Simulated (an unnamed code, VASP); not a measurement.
## One calculation of MoS2, two programs

```xyz
3
Lattice="3.1284 0.0000 0.0000 -1.5642 2.7093 0.0000 0.0000 0.0000 30.0600" Properties=species:S:1:pos:R:3 pbc="T T T"
S     1.5642    0.9031    9.0024
S     1.5642    0.9031   12.1276
Mo    0.0000    1.8062   10.5650
```

Alike in both runs: functional PBEsol; k mesh 12 × 12 × 1; occupations gaussian, width 0.02 eV; no spin polarisation.

The unnamed code relaxed the structure, and its values are those at the end. VASP's run is a single point on that final structure, the one shown.

|  | VASP | unnamed code |
| --- | --- | --- |
| version | VASP 6.6.1 | unnamed code |
| potentials or method | VASP PAW PBE potentials, release 64 (S, Mo_sv) | scalar-relativistic, plane waves, PAW |
| plane-wave cutoff (eV) | 520 | 420 |
| valence electrons in the cell | 26 | 26 |

```tsv
	VASP	unnamed code	unnamed code less VASP
gap on the k mesh at the Fermi level (eV)	1.86	1.85	-0.005
least direct gap on the mesh (eV)	1.86	1.85	-0.005
```

VASP's potentials were made for PBE, not for PBEsol. With one functional, cell and mesh, what is left measures potentials, basis and numerics. The unnamed code's warnings: slab cell height set.

Time and hardware:

|  | unnamed code | VASP |
| --- | --- | --- |
| wall time | 5.3 s | not given |
| run on | 4 threads | 1 core |
| processor | Intel Xeon Platinum 8488C (Sapphire Rapids) | AMD EPYC 7R13 (Zen 3) |
| launch command | `dft run input.yaml --threads 4 --pin off --max-ram 14336MiB --backend cpu --events-out ev --progress --plain --runs-dir out` | `mpirun -np 1 vasp_std > vasp.out` |

Each time is that of a single run on a shared host, so it is rough. The unnamed code's time covers its whole relaxation, of 3 steps. The unnamed code was a development build.
